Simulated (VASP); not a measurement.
A run of VASP 6.6.1 is set up as follows.

File INCAR:

```
PREC = Accurate
ENCUT = 600
EDIFF = 1E-6
ISMEAR = 0
SIGMA = 0.15
LREAL = False
LASPH = True
NELM = 120
ALGO = Normal
ISIF = 2
LWAVE = False
LCHARG = False
GGA = PE
NBANDS = 41
GGA_COMPAT = False
```

File KPOINTS:

```
regular mesh
0
Gamma
  2 2 2
```

POSCAR

```
MgCd3Se4
1.0
   -3.5764427284      3.5764427284      3.5764427284
    3.5764427284     -3.5764427284      3.5764427284
    3.5764427284      3.5764427284     -3.5764427284
Mg Cd Se
1 3 4
Direct
    0.0000000000      0.0000000000      0.0000000000
    0.0000000000      0.5000000000      0.5000000000
    0.5000000000      0.0000000000      0.5000000000
    0.5000000000      0.5000000000      0.0000000000
    0.4108002668      0.4108002668      0.4108002668
    0.5891997332      0.0000000000      0.0000000000
    0.0000000000      0.0000000000      0.5891997332
    0.0000000000      0.5891997332      0.0000000000
```

Potentials or basis: VASP PAW PBE potentials, release 64 (Mg, Cd, Se).

Launch:

```console
$ cat potpaw_PBE.64/Mg/POTCAR potpaw_PBE.64/Cd/POTCAR potpaw_PBE.64/Se/POTCAR > POTCAR
$ mpirun -np 1 vasp_std > vasp.out
```

Q: What does it give for the pressure?

A: 0.1 GPa.

Q: What does it give for the largest force?

A: 0.132 eV/Å.

Q: What does it give for the band gap on the k mesh?

A: Zero (band 31 reaches 2.79 eV, above the bottom of band 32 at 2.11 eV).

Forces in eV/Å, atoms in the order of the input:
```
Mg   0.000  0.000  0.000
Cd   0.000  0.000  0.000
Cd   0.000  0.000  0.000
Cd   0.000  0.000  0.000
Se   0.076  0.076  0.076
Se   0.076 -0.076 -0.076
Se  -0.076 -0.076  0.076
Se  -0.076  0.076 -0.076
```

Caveat: the k points lie up to 0.62 Å⁻¹ apart.

The PBE single point behind this (8 atoms in its input) took 22 s on one MPI rank of Intel Xeon 6975P-C (Granite Rapids). The host was shared with other jobs, which can slow a run.
